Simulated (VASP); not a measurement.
# GaAs in VASP: a series of runs

Runs on GaAs. Level: PBE. Tasks: single point.

Program: VASP 6.6.1. These are calculated values, not measurements. Logs are shortened: lines on timing, memory, paths and dates and some standing lists are left out, and cuts for length are marked.

## Step 1: The cell of the first run

The cell holds a slab with vacuum, 2 atoms: a = 4.118 Å, b = 4.118 Å, c = 28.000 Å, α = 90.00°, β = 90.00°, γ = 120.00°.

## Step 2: Single point, PBE

The input, INCAR:

```
PREC = Accurate
ENCUT = 400
EDIFF = 1E-6
ISMEAR = 0
SIGMA = 0.02
LREAL = F
LASPH = T
NELM = 120
ALGO = Normal
ISIF = 2
LWAVE = F
LCHARG = F
LDIPOL = T
IDIPOL = 3
DIPOL = 0.5 0.5 0.500
GGA = PE
NBANDS = 16
GGA_COMPAT = F
NELMDL = -8
```

The input, KPOINTS:

```
regular mesh
0
Gamma
  9 9 1
```

The input, POSCAR:

```
GaAs
1.0
    4.1180000000      0.0000000000      0.0000000000
   -2.0590000000      3.5662926128      0.0000000000
    0.0000000000      0.0000000000     28.0000000000
Ga As
1 1
Direct
    0.3333333333      0.6666666667      0.5101964286
    0.6666666667      0.3333333333      0.4898035714
```

Potentials or basis: VASP PAW PBE potentials, release 64 (Ga_d, As).

Started as:

```sh
$ cat potpaw_PBE.64/Ga_d/POTCAR potpaw_PBE.64/As/POTCAR > POTCAR
$ mpirun -np 1 vasp_std > vasp.out
```

OUTCAR:

```text
PREC = Accurate
   ENCUT = 400
   EDIFF = 1E-6
   ISMEAR = 0
   LREAL = F
   LASPH = T
   NELM = 120
   ISIF = 2
   GGA = PE
   NELMDL = -8

 ion  position               nearest neighbor table
   1  0.333  0.667  0.510-   2 2.45   2 2.45   2 2.45
   2  0.667  0.333  0.490-   1 2.45   1 2.45   1 2.45

  LATTYP: Found a hexagonal cell.
 ALAT       =     4.1180000000
 C/A-ratio  =     6.7994171928

  Lattice vectors:

 A1 = (   4.1180000000,   0.0000000000,   0.0000000000)
 A2 = (  -2.0590000000,   3.5662926128,   0.0000000000)
 A3 = (   0.0000000000,   0.0000000000,  28.0000000000)

Analysis of symmetry for initial positions (statically):
=====================================================================
 Subroutine PRICEL returns:
 Original cell was already a primitive cell.

 Routine SETGRP: Setting up the symmetry group for a
 hexagonal supercell.

 Subroutine GETGRP returns: Found  6 space group operations
 (whereof  6 operations were pure point group operations)
 out of a pool of 24 trial point group operations.

The static configuration has the point symmetry C_3v.

Analysis of symmetry for dynamics (positions and initial velocities):
=====================================================================
 Subroutine PRICEL returns:
 Original cell was already a primitive cell.

 Routine SETGRP: Setting up the symmetry group for a
 hexagonal supercell.

 Subroutine GETGRP returns: Found  6 space group operations
 (whereof  6 operations were pure point group operations)
 out of a pool of 24 trial point group operations.

The dynamic configuration has the point symmetry C_3v.

 Subroutine INISYM returns: Found  6 space group operations
 (whereof  6 operations are pure point group operations),
 and found     1 'primitive' translations

----------------------------------------------------------------------------------------

                                     Primitive cell

  volume of cell :     411.2078

  direct lattice vectors                    reciprocal lattice vectors
     4.118000000  0.000000000  0.000000000     0.242836328  0.140201620  0.000000000
    -2.059000000  3.566292613  0.000000000     0.000000000  0.280403239  0.000000000
     0.000000000  0.000000000 28.000000000     0.000000000  0.000000000  0.035714286

  length of vectors
     4.118000000  4.118000000 28.000000000     0.280403239  0.280403239  0.035714286

  position of ions in fractional coordinates (direct lattice)
     0.333333333  0.666666667  0.510196429
     0.666666667  0.333333333  0.489803571

  ion indices of the primitive-cell ions
   primitive index   ion index
                 1           1
                 2           2

----------------------------------------------------------------------------------------

 KPOINTS: regular mesh

Automatic generation of k-mesh.
 Grid dimensions read from file:
 generate k-points for:    9    9    1

 Generating k-lattice:

  Cartesian coordinates                     Fractional coordinates (reciprocal lattice)
     0.026981814  0.015577958  0.000000000     0.111111111 -0.000000000  0.000000000
     0.000000000  0.031155915  0.000000000     0.000000000  0.111111111  0.000000000
     0.000000000  0.000000000  0.035714286     0.000000000  0.000000000  1.000000000

  Length of vectors
     0.031155915  0.031155915  0.035714286

  Shift w.r.t. Gamma in fractional coordinates (k-lattice)
     0.000000000  0.000000000  0.000000000

 Subroutine IBZKPT returns following result:
 ===========================================

 Found     12 irreducible k-points:

 Following reciprocal coordinates:
            Coordinates               Weight
  0.000000  0.000000  0.000000      1.000000
  0.111111  0.000000  0.000000      6.000000
  0.222222  0.000000  0.000000      6.000000
  0.333333  0.000000  0.000000      6.000000
  0.444444  0.000000  0.000000      6.000000
  0.111111  0.111111  0.000000      6.000000
  0.222222  0.111111  0.000000     12.000000
  0.333333  0.111111  0.000000     12.000000
  0.444444  0.111111  0.000000      6.000000
  0.222222  0.222222  0.000000      6.000000
  0.333333  0.222222  0.000000     12.000000
  0.333333  0.333333  0.000000      2.000000
   k-points           NKPTS =     12   k-points in BZ     NKDIM =     12   number of bands    NBANDS=     16
   number of dos      NEDOS =    301   number of ions     NIONS =      2
   total plane-waves  NPLWV = 150528
   dimension x,y,z NGX =    28 NGY =   28 NGZ =  192
   dimension x,y,z NGXF=    56 NGYF=   56 NGZF=  384
   ions per type =               1   1
   NGX,Y,Z   is equivalent  to a cutoff of  11.30, 11.30, 11.40 a.u.
   NGXF,Y,Z  is equivalent  to a cutoff of  22.61, 22.61, 22.80 a.u.
 SYSTEM =  unknown system
   PREC   = accura    normal or accurate (medium, high low for compatibility)
   ISTART =      0    job   : 0-new  1-cont  2-samecut
   ICHARG =      2    charge: 1-file 2-atom 10-const
   ISPIN  =      1    spin polarized calculation?
   LNONCOLLINEAR =      F non collinear calculations
   LSORBIT =      F    spin-orbit coupling
   LASPH  =      T    aspherical Exc in radial PAW
   ENCUT  =  400.0 eV  29.40 Ry    5.42 a.u.   6.72  6.72 45.66*2*pi/ulx,y,z
   NELM   =    120;   NELMIN=  2; NELMDL= -8     # of ELM steps
   EDIFF  = 0.1E-05   stopping-criterion for ELM
   LREAL  =      F    real-space projection
   EDIFFG = 0.1E-04   stopping-criterion for IOM
   NSW    =      0    number of steps for IOM
   IBRION =     -1    ionic relax: 0-MD 1-quasi-New 2-CG
   NFREE  =      0    steps in history (QN), initial steepest desc. (CG)
   ISIF   =      2    stress and relaxation
   ISYM   =      2    0-nonsym 1-usesym 2-fastsym
   POTIM  = 0.5000    time-step for ionic-motion
   TEBEG  =    0.0;   TEEND  =   0.0 temperature during run
   PSTRESS=    0.0 pullay stress
   NELECT =      18.0000    total number of electrons
   NUPDOWN=      -1.0000    fix difference up-down
   EMIN   =  10.00;   EMAX   =-10.00  energy-range for DOS
   EFERMI =   0.00;   METHOD = LEGACY
   ISMEAR =     0;   SIGMA  =   0.02  broadening in eV -4-tet -1-fermi 0-gaus
   EFERMI_NEDOS =   21; number of points for ismear=-14 and -15
   IALGO  =     38    algorithm
   IMIX   =      4    mixing-type and parameters
     AMIX     =   0.40;   BMIX     =  1.00
     AMIX_MAG =   1.60;   BMIX_MAG =  1.00
  volume/ion in A,a.u.               =     205.60      1387.48
  Fermi-wavevector in a.u.,A,eV,Ry     =   0.576959  1.090295  4.529136  0.332882
  Thomas-Fermi vector in A             =   1.619670
   LORBIT       =      0    0 simple, 1 ext, 2 COOP (PROOUT), +10 PAW based schemes
   GGA     = PE    functional components
   LHFCALC =     F    Hartree Fock is set to
   AEXX    =    0.0000 exact exchange contribution
   IVDW    =     0    specifies the selected vdW correction
   LEPSILON=     F    determine dielectric tensor
   LRPA    =     F    only Hartree local field effects (RPA)
 non-spin polarized calculation
 Gauss-broadening in eV      SIGMA  =   0.02
  energy-cutoff  :      400.00
  volume of cell :      411.21
 maximum number of plane-waves:      7507
 NGX is ok and might be reduce to    28
   NGX = 13   NGY = 13   NGZ = 91

 dipolmoment           0.000000      0.000000      0.000003 electrons x Angstroem

 number of electron      18.0000001 magnetization

 dipolmoment           0.000000      0.000000     -0.058516 electrons x Angstroem

 Free energy of the ion-electron system (eV)
  ---------------------------------------------------
  ext. energy  EPLUGINS =         0.00000000
  ---------------------------------------------------
  free energy    TOTEN  =        -7.44739852 eV

  energy without entropy =       -7.44739852  energy(sigma->0) =       -7.44739852

 E-fermi :  -4.1120     XC(G=0):  -1.5718

 val. band max:       -4.2334410845   @ k =   0.3333   0.3333   0.0000
 cond. band min:      -3.4875378053   @ k =   0.0000   0.0000   0.0000
 fundamental gap:      0.7459032793
 Fermi energy:        -4.1119968616

 k-point     1 :       0.0000    0.0000    0.0000
  band No.  band energies     occupation
      1     -18.7424      2.00000
      2     -18.6510      2.00000
      3     -18.6510      2.00000
      4     -18.5913      2.00000
      5     -18.5913      2.00000
      6     -15.1791      2.00000
[... 8 lines left out ...]
     15       0.9167      0.00000
     16       1.2776      0.00000

 k-point     2 :       0.1111    0.0000    0.0000
  band No.  band energies     occupation
      1     -18.7388      2.00000
      2     -18.6541      2.00000
      3     -18.6506      2.00000
      4     -18.5932      2.00000
      5     -18.5882      2.00000
      6     -15.0725      2.00000
[... 8 lines left out ...]
     15       1.0655      0.00000
     16       1.3544      0.00000

 k-point     3 :       0.2222    0.0000    0.0000
  band No.  band energies     occupation
      1     -18.7300      2.00000
      2     -18.6618      2.00000
      3     -18.6500      2.00000
      4     -18.5980      2.00000
      5     -18.5801      2.00000
      6     -14.7687      2.00000
[... 8 lines left out ...]
     15       1.6938      0.00000
     16       2.0987      0.00000

 k-point     4 :       0.3333    0.0000    0.0000
  band No.  band energies     occupation
      1     -18.7210      2.00000
      2     -18.6701      2.00000
      3     -18.6497      2.00000
      4     -18.6032      2.00000
      5     -18.5705      2.00000
      6     -14.3338      2.00000
[... 8 lines left out ...]
     15       2.7558      0.00000
     16       2.8347      0.00000

 k-point     5 :       0.4444    0.0000    0.0000
  band No.  band energies     occupation
      1     -18.7159      2.00000
      2     -18.6751      2.00000
      3     -18.6497      2.00000
      4     -18.6064      2.00000
      5     -18.5641      2.00000
      6     -13.9563      2.00000
[... 8 lines left out ...]
     15       3.3003      0.00000
     16       3.6920      0.00000

 k-point     6 :       0.1111    0.1111    0.0000
  band No.  band energies     occupation
      1     -18.7325      2.00000
      2     -18.6594      2.00000
      3     -18.6503      2.00000
      4     -18.5964      2.00000
      5     -18.5828      2.00000
      6     -14.8668      2.00000
[... 8 lines left out ...]
     15       1.4206      0.00000
     16       1.9501      0.00000

 k-point     7 :       0.2222    0.1111    0.0000
  band No.  band energies     occupation
      1     -18.7231      2.00000
      2     -18.6675      2.00000
      3     -18.6503      2.00000
      4     -18.6010      2.00000
      5     -18.5745      2.00000
      6     -14.4920      2.00000
[... 8 lines left out ...]
     15       1.9393      0.00000
     16       2.5057      0.00000

 k-point     8 :       0.3333    0.1111    0.0000
  band No.  band energies     occupation
      1     -18.7151      2.00000
      2     -18.6745      2.00000
      3     -18.6505      2.00000
      4     -18.6049      2.00000
      5     -18.5671      2.00000
      6     -14.0627      2.00000
[... 8 lines left out ...]
     15       2.9124      0.00000
     16       3.2286      0.00000

 k-point     9 :       0.4444    0.1111    0.0000
  band No.  band energies     occupation
      1     -18.7121      2.00000
      2     -18.6772      2.00000
      3     -18.6506      2.00000
      4     -18.6064      2.00000
      5     -18.5641      2.00000
      6     -13.8468      2.00000
[... 8 lines left out ...]
     15       3.6694      0.00000
     16       3.7385      0.00000

 k-point    10 :       0.2222    0.2222    0.0000
  band No.  band energies     occupation
      1     -18.7137      2.00000
      2     -18.6746      2.00000
      3     -18.6513      2.00000
      4     -18.6037      2.00000
      5     -18.5692      2.00000
      6     -14.1063      2.00000
[... 8 lines left out ...]
     15       2.4773      0.00000
     16       2.7747      0.00000

 k-point    11 :       0.3333    0.2222    0.0000
  band No.  band energies     occupation
      1     -18.7059      2.00000
      2     -18.6806      2.00000
      3     -18.6521      2.00000
      4     -18.6054      2.00000
      5     -18.5662      2.00000
      6     -13.7853      2.00000
[... 8 lines left out ...]
     15       3.4416      0.00000
     16       3.6423      0.00000

 k-point    12 :       0.3333    0.3333    0.0000
  band No.  band energies     occupation
      1     -18.6994      2.00000
      2     -18.6855      2.00000
      3     -18.6528      2.00000
      4     -18.6054      2.00000
      5     -18.5663      2.00000
      6     -13.6622      2.00000
[... 8 lines left out ...]
     15       3.4124      0.00000
     16       3.6177      0.00000

------------------------ aborting loop because EDIFF is reached ----------------------------------------

 vacuum level on the upper side and lower side of the slab       (xc-potential included)        -0.358         0.348

  FORCE on cell =-STRESS in cart. coord.  units (eV):
  Direction    XX          YY          ZZ          XY          YZ          ZX
  --------------------------------------------------------------------------------------
  -------------------------------------------------------------------------------------
  Total       -1.0703173     -1.0703173     -0.0868184      0.0000000      0.0000000      0.0000000
  in kB       -4.1702468     -4.1702468     -0.3382682      0.0000000      0.0000000      0.0000000
  external PRESSURE =      -2.8929206 kB  Pullay stress =       0.0000000 kB

 VOLUME and BASIS-vectors are now :
 -----------------------------------------------------------------------------
  energy-cutoff  :      400.00
  volume of cell :      411.21
      direct lattice vectors                 reciprocal lattice vectors
     4.118000000  0.000000000  0.000000000     0.242836328  0.140201620  0.000000000
    -2.059000000  3.566292613  0.000000000     0.000000000  0.280403239  0.000000000
     0.000000000  0.000000000 28.000000000     0.000000000  0.000000000  0.035714286

 POSITION                                       TOTAL-FORCE (eV/Angst)
 -----------------------------------------------------------------------------------
     -0.00000      2.37753     14.28550        -0.000000     -0.000000     -0.049429
      2.05900      1.18876     13.71450         0.000000      0.000000      0.049429
 -----------------------------------------------------------------------------------
    total drift:                               -0.000003      0.000002      0.000531

  FREE ENERGIE OF THE ION-ELECTRON SYSTEM (eV)
  ---------------------------------------------------
  free  energy   TOTEN  =        -7.4473985222 eV

  energy  without entropy=       -7.4473985222  energy(sigma->0) =       -7.44739852

 vacuum level on the upper side and lower side of the slab         0.584         1.306
```

Run time: 92 s. Hardware: 1 thread of Intel Xeon 8481C, shared host; peak memory 0.4 GiB.

What came out:

```yaml
Free_energy: -7.4474 eV
Largest_force: 0.049 eV/Å
Band_gap_on_the_k_mesh: 0.75 eV (least direct gap 0.98 eV)
```

Forces on the atoms (eV/Å):
```
Ga   0.000  0.000 -0.049
As   0.000  0.000  0.049
```

Caveat: semilocal functionals underestimate gaps, and a narrow one can read as zero.

## Step 3: Single point, PBE

This run uses another cell than the first one.

The input, INCAR:

```
PREC = Accurate
ENCUT = 400
EDIFF = 1E-6
ISMEAR = 0
SIGMA = 0.02
LREAL = False
LASPH = True
NELM = 120
ALGO = Normal
ISIF = 2
LWAVE = False
LCHARG = True
LDIPOL = True
IDIPOL = 3
DIPOL = 0.5 0.5 0.500
GGA = PE
LELF = True
LVHAR = True
LVACPOTAV = True
NBANDS = 16
GGA_COMPAT = False
NELMDL = -8
```

The input, KPOINTS:

```
Automatic mesh
0
Gamma
  9 9 1
```

The input, POSCAR:

```
GaAs
1.0
    4.1830000000      0.0000000000      0.0000000000
   -2.0915000000      3.6225842640      0.0000000000
    0.0000000000      0.0000000000     28.0000000000
Ga As
1 1
Direct
    0.3333333333      0.6666666667      0.5101964286
    0.6666666667      0.3333333333      0.4898035714
```

Potentials or basis: VASP PAW PBE potentials, release 64 (Ga_d, As).

Started as:

```sh
$ cat potpaw_PBE.64/Ga_d/POTCAR potpaw_PBE.64/As/POTCAR > POTCAR
$ mpirun -np 1 vasp_std > vasp.out
```

Wall time 81 s (1 thread of Intel Xeon 8481C, shared host); peak memory 0.39 GiB.

The run converged. Its results:

| Property | Result |
| --- | --- |
| Free energy | -7.4025 eV |
| Largest force | 0.101 eV/Å |
| Band gap on the k mesh | 0.49 eV (least direct gap 0.79 eV) |

Forces in eV/Å, atoms in the order of the input:
```
Ga   0.000  0.000 -0.101
As   0.000  0.000  0.101
```

Levels at points of the mesh, in eV from the valence-band top:
```csv
k point,band 5,band 6,band 7,band 8,band 9,band 10,band 11,band 12,band 13,band 14
"(0.00, 0.00, 0.00)",-14.38,-10.81,-2.41,-0.30,-0.30,0.49,3.42,4.71,4.71,4.89
```

Caveat: semilocal functionals underestimate gaps, and a narrow one can read as zero.

## Step 4: Single point, PBE

This run uses another cell than the first one.

The input, INCAR:

```
PREC = Accurate
ENCUT = 400
EDIFF = 1E-6
ISMEAR = 0
SIGMA = 0.02
LREAL = F
LASPH = T
NELM = 120
ALGO = Normal
ISIF = 2
LWAVE = F
LCHARG = F
LDIPOL = T
IDIPOL = 3
DIPOL = 0.5 0.5 0.500
GGA = PE
NBANDS = 16
GGA_COMPAT = F
NELMDL = -8
```

KPOINTS is that of step 3.

The input, POSCAR:

```
GaAs
1.0
    3.9220000000      0.0000000000      0.0000000000
   -1.9610000000      3.3965516336      0.0000000000
    0.0000000000      0.0000000000     28.0000000000
Ga As
1 1
Direct
    0.3333333333      0.6666666667      0.5127500000
    0.6666666667      0.3333333333      0.4872500000
```

Started as:

```sh
$ cat potpaw_PBE.64/Ga_d/POTCAR potpaw_PBE.64/As/POTCAR > POTCAR
$ mpirun -np 1 vasp_std > vasp.out
```

Run time: 99 s. Hardware: 1 thread of Intel Xeon 8481C, shared host; peak memory 0.39 GiB.

Results (log left out):

| Property | Result |
| --- | --- |
| Free energy | -7.4006 eV |
| Largest force | 0.193 eV/Å |
| Band gap on the k mesh | 1.38 eV (least direct gap 1.63 eV) |

Forces in eV/Å, atoms in the order of the input:
```
Ga   0.000  0.000 -0.193
As   0.000  0.000  0.193
```

Levels at points of the mesh, in eV from the valence-band top:
| k point | band 7 | band 8 | band 9 | band 10 | band 11 | band 12 |
| --- | --- | --- | --- | --- | --- | --- |
| (0.00, 0.00, 0.00) | -3.07 | 0.00 | 0.00 | 1.63 | 2.86 | 4.38 |

(Continued in part 2 of 2.)
